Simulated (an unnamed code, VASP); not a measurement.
**Two plane-wave programs on SnO2**

The input INCAR:

```
SYSTEM = SnO2
PREC = Accurate
ENCUT = 520
EDIFF = 1E-6
ISMEAR = 0
SIGMA = 0.05
LREAL = .FALSE.
LASPH = .TRUE.
NELM = 120
ALGO = Normal
ISIF = 2
LWAVE = .FALSE.
LCHARG = .FALSE.
LDIPOL = .TRUE.
IDIPOL = 3
DIPOL = 0.5 0.5 0.366
GGA = PE
IVDW = 12
NBANDS = 35
GGA_COMPAT = .FALSE.
NELMDL = -8
```

File KPOINTS:

```
Automatic mesh
0
G
  9 9 1
  0 0 0
```

The input POSCAR:

```
SnO2
1.0
    3.0899080358      0.0000000000      0.0000000000
   -1.5449540179      2.6759388543      0.0000000000
    0.0000000000      0.0000000000     22.4214626176
Sn O
2 4
Direct
    0.0000000000      0.0000000000      0.2555750154
    0.6666666667      1.5000000000      0.4768242441
    0.3333333333      0.6666666667      0.3104494755
    0.3333333333      0.6666666667      0.2007005554
    0.3333333333      0.8333333333      0.5316987041
    0.3333333333      0.8333333333      0.4219497840
```

Input for the unnamed code:

```yaml
crystal:
  lattice:
    - [3.0899080358, 0.0, 0.0]
    - [-1.5449540179, 2.6759388543, 0.0]
    - [0.0, 0.0, 22.4214626176]
  atoms:
    - { symbol: Sn, position: [0.0, 0.0, 0.2555750154] }
    - { symbol: O, position: [0.3333333333, 0.6666666667, 0.3104494755] }
    - { symbol: O, position: [0.3333333333, 0.6666666667, 0.2007005554] }
    - { symbol: Sn, position: [0.6666666667, 1.5, 0.4768242441] }
    - { symbol: O, position: [0.3333333333, 0.8333333333, 0.5316987041] }
    - { symbol: O, position: [0.3333333333, 0.8333333333, 0.421949784] }
basis:
  ecutwfc: 420
kpoints:
  mp_grid: { grid: [9, 9, 1] }
hamiltonian:
  xc: pbe
  pseudopotentials: { kind: paw, paw: { folder: soft_1 } }
  dispersion: d3bj
scf:
  occupations: { method: gaussian, width: 0.05 }
output:
  forces: true
  eigenvalues: true
efield:
  axis: 3
  dipole_correction: true
  ramp_width: 0.04
```

Alike in both runs: task single point; functional PBE; dispersion D3(BJ); k mesh 9 × 9 × 1; occupations gaussian, width 0.05 eV; no spin polarisation.

|  | VASP | unnamed code |
| --- | --- | --- |
| version | VASP 6.6.1 | unnamed code |
| potentials or method | VASP PAW PBE potentials, release 64 (Sn_d, O), cutoff 520 eV | scalar-relativistic, plane waves, PAW |
| valence electrons in the cell | 52 | 52 |

```csv
,VASP,unnamed code,unnamed code less VASP
gap on the k mesh at the Fermi level (eV),0.10,0.13,+0.031
least direct gap on the mesh (eV),0.76,0.79,+0.029
rms of the force components (eV/Å),0.097,0.117,+0.0199
```

Time and hardware:

- unnamed code: 43 s of wall time on 1 thread of an Arm Neoverse N1, started by `dft run input.yaml --threads 1 --pin off --max-ram 3072MiB --backend cpu --events-out ev --progress --plain --runs-dir out`.

Each time is that of a single run on a host shared with other jobs, which can slow it. A time includes anything else that the run computed. The unnamed code was a development build.
